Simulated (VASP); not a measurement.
WF, 2 atoms in the cell. The structure is cubic, space group F-43m (No. 216). The conventional cell has a = 4.848 Å, b = 4.848 Å, c = 4.848 Å, α = 90.00°, β = 90.00°, γ = 90.00°. Within 2.8 Å of W (site symmetry -43m) lie 4 F at 2.10 Å. Within 2.8 Å of F (site symmetry -43m) lie 4 W at 2.10 Å. 

* Program: VASP 6.6.1
* Task: single point
* Functional: PBE
* Potentials or basis: VASP PAW PBE potentials, release 64 (W_sv, F_h)
* Cutoff: 1350 eV
* k mesh: 20 × 20 × 20
* Occupations: gaussian, width 0.1 eV
* Spin: no spin polarisation
* Dipole correction: no
* Further INCAR settings: ALGO = Normal; EDIFF = 1e-06; NBANDS = 18

Potentials or basis: VASP PAW PBE potentials, release 64 (W_sv, F_h).

Command:

```sh
$ cat potpaw_PBE.64/W_sv/POTCAR potpaw_PBE.64/F_h/POTCAR > POTCAR
$ mpirun -np 1 vasp_std > vasp.out
```

Hardware: 1 thread of AMD EPYC 9R45 96-Core Processor (Zen 5), on a shared host.

Q: How long does it take, and how much memory?

A: It took 3.1 min on 1 thread of AMD EPYC 9R45 96-Core Processor (Zen 5), on a shared host, peak memory 0.62 GiB. Counts: scf iterations 12, k points 256.
